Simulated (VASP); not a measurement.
# Li16H15 (a cell with a defect) in VASP: notebook, part 2 of 2

VASP 6.6.1. Earlier steps stand in the parts before.

### 4 Single point, PBEsol+D4, collinear spin

INCAR reads:

```
PREC     = Accurate       # precision mode
ENCUT    = 520            # plane-wave cutoff, eV
EDIFF    = 1E-6           # SCF threshold, eV
ISMEAR   = -1             # smearing method
SIGMA    = 0.05           # smearing width, eV
LREAL    = Auto         
LASPH    = True           # aspherical terms in the spheres
NELM     = 150            # most SCF steps
ALGO     = Normal         # electronic algorithm
ISIF     = 2              # what is computed and relaxed
LWAVE    = False          # write WAVECAR
LCHARG   = False          # write CHGCAR
ISPIN    = 2              # spin polarisation
MAGMOM   = 0 0 0 0 0 0 0 0 0 0 0 0 0 0 0 0 0 0 0.6 0 0 0 0 0 0.6 0 0.6 0 0 0.6 0.6 # initial moments
LORBIT   = 11             # projections on sites
GGA      = PS             # functional
IVDW     = 13             # dispersion correction
NBANDS   = 56             # bands
```

KPOINTS reads:

```
Automatic mesh
0
Gamma
  2 2 2
  0.5 0.5 0.5
```

POSCAR reads:

```
Li16H15
1.0
    7.9599380000      0.0000000000      0.0000000000
    0.0000000000      7.9599380000      0.0000000000
    0.0000000000      0.0000000000      3.9799690000
H Li
15 16
Direct
    0.2496830000      0.0035820000      0.9840490000
    0.2448850000      0.5083040000      0.9873330000
    0.7500260000      0.9950020000      0.0134750000
    0.7370890000      0.4978380000      0.0008270000
    0.0102760000      0.2346180000      0.9773660000
    0.9923130000      0.7527950000      0.9946200000
    0.4975140000      0.2372690000      0.9617960000
    0.5102750000      0.7596570000      0.9813090000
    0.0045730000      0.9832370000      0.4789440000
    0.9994970000      0.4971760000      0.5219780000
    0.4938710000      0.9978390000      0.5172040000
    0.2621680000      0.2437620000      0.5019720000
    0.2455050000      0.7566470000      0.5045520000
    0.7606760000      0.2418480000      0.4929330000
    0.7633210000      0.7464300000      0.5111390000
    0.0088540000      0.0082880000      0.9993760000
    0.0081080000      0.5111510000      0.9713280000
    0.5109370000      0.0018640000      0.0059450000
    0.4921430000      0.5062180000      0.0021190000
    0.2605790000      0.2562210000      0.9720100000
    0.2453720000      0.7507200000      0.9884270000
    0.7540590000      0.2576310000      0.0022820000
    0.7374770000      0.7634990000      0.0204600000
    0.2562630000      0.0084620000      0.4853760000
    0.2544850000      0.4938650000      0.4922020000
    0.7396560000      0.0019840000      0.4993240000
    0.7606140000      0.4920570000      0.4983570000
    0.9871290000      0.2443330000      0.5136300000
    0.9967160000      0.7398750000      0.4674880000
    0.4953830000      0.2563970000      0.4710600000
    0.4935800000      0.7664290000      0.4761480000
```

Potentials or basis: VASP PAW PBE potentials, release 64 (H, Li_sv).

Run with:

```
cat potpaw_PBE.64/H/POTCAR potpaw_PBE.64/Li_sv/POTCAR > POTCAR
mpirun -np 1 vasp_std > vasp.out
```

OUTCAR:

```text
PREC = Accurate
   ENCUT = 520
   EDIFF = 1E-6
   ISMEAR = -1
   LREAL = Auto
   LASPH = True
   NELM = 150
   ISIF = 2
   ISPIN = 2
   LORBIT = 11
   GGA = PS
   IVDW = 13

 ion  position               nearest neighbor table
   1  0.250  0.004  0.984-
   2  0.245  0.508  0.987-
   3  0.750  0.995  0.013-
   4  0.737  0.498  0.001-
   5  0.010  0.235  0.977-
   6  0.992  0.753  0.995-
[... 23 lines left out ...]
  30  0.495  0.256  0.471-
  31  0.494  0.766  0.476-

  LATTYP: Found a simple tetragonal cell.
 ALAT       =     7.9599380000
 C/A-ratio  =     0.5000000000

  Lattice vectors:

 A1 = (   7.9599380000,   0.0000000000,   0.0000000000)
 A2 = (   0.0000000000,   7.9599380000,   0.0000000000)
 A3 = (   0.0000000000,   0.0000000000,   3.9799690000)

Analysis of symmetry for initial positions (statically):
=====================================================================
 Subroutine PRICEL returns:
 Original cell was already a primitive cell.

 Routine SETGRP: Setting up the symmetry group for a
 simple tetragonal supercell.

 Subroutine GETGRP returns: Found  1 space group operations
 (whereof  1 operations were pure point group operations)
 out of a pool of 16 trial point group operations.

The static configuration has the point symmetry C_1 .

Analysis of symmetry for dynamics (positions and initial velocities):
=====================================================================
 Subroutine PRICEL returns:
 Original cell was already a primitive cell.

 Routine SETGRP: Setting up the symmetry group for a
 simple tetragonal supercell.

 Subroutine GETGRP returns: Found  1 space group operations
 (whereof  1 operations were pure point group operations)
 out of a pool of 16 trial point group operations.

The dynamic configuration has the point symmetry C_1 .

[... 210 lines left out ...]
      4     -43.5481      1.00000
      5     -43.5262      1.00000
      6     -43.5056      1.00000
[... 173 lines left out ...]
     42       6.2037      0.00000
     43       7.1231      0.00000
 Fermi energy:         2.2190337304

 spin component 2

 k-point     1 :       0.2500    0.2500    0.2500
  band No.  band energies     occupation
      1     -43.6525      1.00000
      2     -43.6237      1.00000
      3     -43.5591      1.00000
      4     -43.5429      1.00000
      5     -43.5214      1.00000
      6     -43.4771      1.00000
[... 173 lines left out ...]
     42       6.3817      0.00000
     43       7.2059      0.00000
 [bands above 43 left out]

------------------------ aborting loop because EDIFF is reached ----------------------------------------

  DFT-D4 for vdW energy calculation

  Edisp (eV):   -1.22823

  FORCE on cell =-STRESS in cart. coord.  units (eV):
  Direction    XX          YY          ZZ          XY          YZ          ZX
  --------------------------------------------------------------------------------------
  -------------------------------------------------------------------------------------
  Total      -0.88353    -1.06160    -0.74878     0.00707    -0.00903     0.08248
  in kB      -5.61346    -6.74486    -4.75735     0.04492    -0.05735     0.52402
  external pressure =       -5.71 kB  Pullay stress =        0.00 kB

 VOLUME and BASIS-vectors are now :
 -----------------------------------------------------------------------------
  energy-cutoff  :      520.00
  volume of cell :      252.17
      direct lattice vectors                 reciprocal lattice vectors
     7.959938000  0.000000000  0.000000000     0.125629119  0.000000000  0.000000000
     0.000000000  7.959938000  0.000000000     0.000000000  0.125629119  0.000000000
     0.000000000  0.000000000  3.979969000     0.000000000  0.000000000  0.251258238

 POSITION                                       TOTAL-FORCE (eV/Angst)
 -----------------------------------------------------------------------------------
      1.98746      0.02851      3.91648         0.167864     -0.044878      0.102304
      1.94927      4.04607      3.92955         0.230169     -0.188480      0.074071
      5.97016      7.92015      0.05363        -0.046038      0.249607     -0.110728
      5.86718      3.96276      0.00329         0.189312     -0.055011      0.007794
      0.08180      1.86754      3.88989        -0.191766      0.464377      0.221230
      7.89875      5.99220      3.95856         0.161444     -0.159976     -0.041376
[... 23 lines left out ...]
      3.94322      2.04090      1.87480         0.230068     -0.432278      0.221497
      3.92887      6.10073      1.89505         0.091557     -0.167829      0.316559
 -----------------------------------------------------------------------------------
    total drift:                                0.005342     -0.004990      0.004113

  FREE ENERGIE OF THE ION-ELECTRON SYSTEM (eV)
  ---------------------------------------------------
  free  energy   TOTEN  =       -94.3761066440 eV

  energy  without entropy=      -94.3761017075  energy(sigma->0) =      -94.37610418

 total charge

# of ion       s       p       d       tot
------------------------------------------
    1        0.525   0.002   0.000   0.527
    2        0.533   0.003   0.000   0.535
    3        0.532   0.002   0.000   0.535
    4        0.521   0.002   0.000   0.523
    5        0.530   0.002   0.000   0.532
    6        0.526   0.002   0.000   0.529
[... 23 lines left out ...]
   30        2.024   0.077   0.000   2.101
   31        2.024   0.076   0.000   2.100
--------------------------------------------------
tot         40.301   1.244   0.000  41.545

 magnetization (x)

# of ion       s       p       d       tot
------------------------------------------
    1        0.001   0.000   0.000   0.001
    2       -0.001   0.001   0.000  -0.000
    3        0.001   0.000   0.000   0.001
    4       -0.001   0.001   0.000  -0.000
    5        0.001   0.000   0.000   0.001
    6        0.001   0.000   0.000   0.001
[... 23 lines left out ...]
   30        0.006   0.017   0.000   0.023
   31        0.004   0.011   0.000   0.015
--------------------------------------------------
tot          0.035   0.105   0.000   0.140
```

OSZICAR:

```text
N       E                     dE             d eps       ncg     rms          rms(c)
DAV:   1     0.379536992861E+03    0.37954E+03   -0.24651E+04   896   0.119E+03
DAV:   2    -0.167220046388E+02   -0.39626E+03   -0.35974E+03   912   0.323E+02
DAV:   3    -0.854168409898E+02   -0.68695E+02   -0.67894E+02  1560   0.882E+01
DAV:   4    -0.941757570402E+02   -0.87589E+01   -0.86671E+01  1368   0.399E+01
DAV:   5    -0.951067037729E+02   -0.93095E+00   -0.93059E+00  1320   0.947E+00    0.159E+01
DAV:   6    -0.934758646876E+02    0.16308E+01   -0.19899E+00  1144   0.558E+00    0.798E+00
DAV:   7    -0.932900076092E+02    0.18586E+00   -0.13393E+00  1280   0.389E+00    0.360E+00
DAV:   8    -0.931091534422E+02    0.18085E+00   -0.68863E-01  1424   0.250E+00    0.849E-01
DAV:   9    -0.931418173615E+02   -0.32664E-01   -0.19414E-01  1360   0.116E+00    0.563E-01
DAV:  10    -0.931460410760E+02   -0.42237E-02   -0.68197E-03  1312   0.305E-01    0.258E-01
DAV:  11    -0.931475894382E+02   -0.15484E-02   -0.26696E-03  1184   0.221E-01    0.655E-02
DAV:  12    -0.931478706149E+02   -0.28118E-03   -0.42197E-04  1224   0.103E-01    0.156E-02
DAV:  13    -0.931478793924E+02   -0.87775E-05   -0.54519E-05  1376   0.291E-02    0.979E-03
DAV:  14    -0.931478789687E+02    0.42364E-06   -0.60596E-06  1160   0.123E-02
   1 F= -.94376107E+02 E0= -.94376104E+02  d E =-.493659E-05  mag=     0.9995
```

Wall time 3.2 min (1 thread of Intel Xeon Platinum 8488C (Sapphire Rapids), shared host); peak memory 0.41 GiB.

Results:

```
Free energy                                           : -94.3761 eV
Largest force                                         : 0.708 eV/Å
Band gap on the k mesh                                : 1.22 eV
Net moment                                            : 1.00 μB per cell
Site moments                                          : H +0.00, -0.00 (each value once); Li +0.00, +0.04, +0.02, +0.01 (each value once) μB
Valence electrons inside the program's atomic spheres : H 0.53, 0.54, 0.52 (each value once); Li 2.10, 2.09 (each value once)
Dispersion energy per atom                            : -0.040 eV
```

Forces on the atoms (eV/Å):
```
H    0.168 -0.045  0.102
H    0.230 -0.188  0.074
H   -0.046  0.250 -0.111
H    0.189 -0.055  0.008
H   -0.192  0.464  0.221
H    0.161 -0.160 -0.041
H    0.136  0.387  0.290
H   -0.376 -0.177  0.163
H   -0.069  0.400  0.149
H    0.103 -0.109 -0.407
H    0.238  0.147 -0.283
H   -0.161  0.315 -0.231
H    0.179 -0.249 -0.203
H   -0.334  0.182  0.013
H   -0.454  0.028 -0.127
Li  -0.138 -0.440 -0.102
Li  -0.258 -0.165  0.361
Li  -0.368  0.053 -0.215
Li   0.275  0.063 -0.223
Li  -0.218 -0.247  0.202
Li   0.043  0.248 -0.017
Li  -0.107 -0.195 -0.104
Li   0.488 -0.408 -0.311
Li  -0.282 -0.209  0.085
Li  -0.416  0.215 -0.023
Li   0.396 -0.131  0.118
Li  -0.113  0.319  0.027
Li   0.535 -0.095 -0.295
Li   0.069  0.400  0.341
Li   0.230 -0.432  0.221
Li   0.092 -0.168  0.317
```

Levels at points of the mesh, in eV from the valence-band top:
Spin up:
```csv
k point,band 28,band 29,band 30,band 31,band 32,band 33,band 34,band 35,band 36,band 37
"(0.25, 0.25, 0.25)",-2.86,-2.65,-2.31,-2.16,0.00,2.67,2.83,3.15,3.33,3.41
```
Spin down:
| k point | band 28 | band 29 | band 30 | band 31 | band 32 | band 33 | band 34 | band 35 |
| --- | --- | --- | --- | --- | --- | --- | --- | --- |
| (0.25, 0.25, 0.25) | -2.81 | -2.62 | -2.27 | -2.13 | 1.26 | 2.82 | 3.02 | 3.26 |

Caveat: the k points lie up to 0.79 Å⁻¹ apart; the cutoff is under 1.25 times the usual one of these potentials, so pressure, stress and relaxed cells hold a basis-set (Pulay) error; the PAW data sets were made with another functional, which shifts forces and pressure a little.

### 5 Overview

| level | smearing | gap on the mesh (eV) | moment (μB) | largest force (eV/Å) |
| --- | --- | --- | --- | --- |
| PBEsol | fermi-dirac 0.05 eV | 1.22 | 1.00 | 0.71 |
| PBEsol | methfessel-paxton 0.05 eV | 1.22 | 1.00 | 0.71 |
| PBEsol+D4 | fermi-dirac 0.05 eV | 1.22 | 1.00 | 0.71 |

Alike in all rows: task single point; potentials or basis VASP PAW PBE potentials, release 64 (H, Li_sv); spin collinear; cell as given; k mesh 2 × 2 × 2, shifted; cutoff (eV) 520.

Caveats: all runs use coarse meshes; the cutoff is under 1.25 times the usual one of these potentials, so pressure, stress and relaxed cells hold a basis-set (Pulay) error; the PAW data sets were made with another functional, which shifts forces and pressure a little.

Total energies depend on the potentials used, so only differences within one code and one set of settings carry meaning.
